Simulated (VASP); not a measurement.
Ag3WS4: relaxation of cell and atoms with PBE

Ag3WS4:

```
Ag W S
1.0
     5.20399    0.00000    0.00000
     0.00000    5.20399    0.00000
     0.00000    0.00000    5.20399
Ag W S
3 1 4
Direct
  0.50000 0.50000 0.00000
  0.50000 0.00000 0.50000
  0.00000 0.50000 0.50000
  0.00000 0.00000 0.00000
  0.50000 0.50000 0.50000
  0.00000 0.00000 0.50000
  0.00000 0.50000 0.00000
  0.50000 0.00000 0.00000
```

```
Program                : VASP 6.6.1
Task                   : relaxation of cell and atoms
Functional             : PBE
Potentials or basis    : VASP PAW PBE potentials, release 64 (Ag, W_sv, S)
Cutoff                 : 600 eV
k mesh                 : 8 × 8 × 8
Occupations            : gaussian, width 0.1 eV
Spin                   : no spin polarisation
Dipole correction      : no
Further INCAR settings : ALGO = Normal; EDIFF = 1e-06; IBRION = 2; EDIFFG = -0.01; NSW = 100; ISIF = 3
```

| Quantity | Value |
| --- | --- |
| Relaxed volume | 17.66 Å³/atom |
| Relaxed cell | a = 5.208 Å, b = 5.208 Å, c = 5.208 Å, α = 90.00°, β = 90.00°, γ = 90.00° |
| Space group after relaxing (to 0.1 Å) | Pm-3m (No. 221) |
| Energy gained by relaxing | 0.0 meV/atom |
| Ionic steps | 3 |
| Pressure after relaxing | 0.0 GPa |
| Band gap on the k mesh | zero (an odd number of electrons rules out a gap without spin polarisation) |

Step by step:
```
step  energy change (eV)  largest force (eV/Å)  pressure (GPa)  volume (Å³)
   1              0.0000                0.0000            0.26       140.93
   2             -0.0002                0.0000           -0.18       141.52
   3             -0.0003                0.0000            0.00       141.28
```

Final structure:
```xyz
8
Lattice="5.2083 0.0000 0.0000 0.0000 5.2083 0.0000 0.0000 0.0000 5.2083" Properties=species:S:1:pos:R:3 pbc="T T T"
Ag    2.6041    2.6041    0.0000
Ag    2.6041    0.0000    2.6041
Ag    0.0000    2.6041    2.6041
W     0.0000    0.0000    0.0000
S     2.6041    2.6041    2.6041
S     0.0000    0.0000    2.6041
S     0.0000    2.6041    0.0000
S     2.6041    0.0000    0.0000
```

Levels at points of the mesh, in eV from the Fermi level:
| k point | band 33 | band 34 | band 35 | band 36 | band 37 | band 38 |
| --- | --- | --- | --- | --- | --- | --- |
| (0.00, 0.00, 0.00) | -1.67 | -1.67 | -1.67 | -0.85 | -0.85 | -0.85 |
| (0.50, 0.00, 0.00) | -2.02 | -1.86 | -1.74 | -0.87 | 0.21 | 0.25 |
| (0.50, 0.50, 0.00) | 0.26 | 0.26 | 0.26 | 0.39 | 0.52 | 0.64 |
| (0.50, 0.50, 0.50) | 0.59 | 0.59 | 0.59 | 1.58 | 1.58 | 1.58 |

Wall time 11 min on 1 thread of Intel(R) Xeon(R) Platinum 8375C CPU @ 2.90GHz (Ice Lake) (shared host), peak memory 0.42 GiB.

Caveat: spin-orbit coupling is left out, which moves the levels of the heavy elements; an odd number of electrons without spin polarisation forces a metal; a magnetic or distorted state may lie lower.
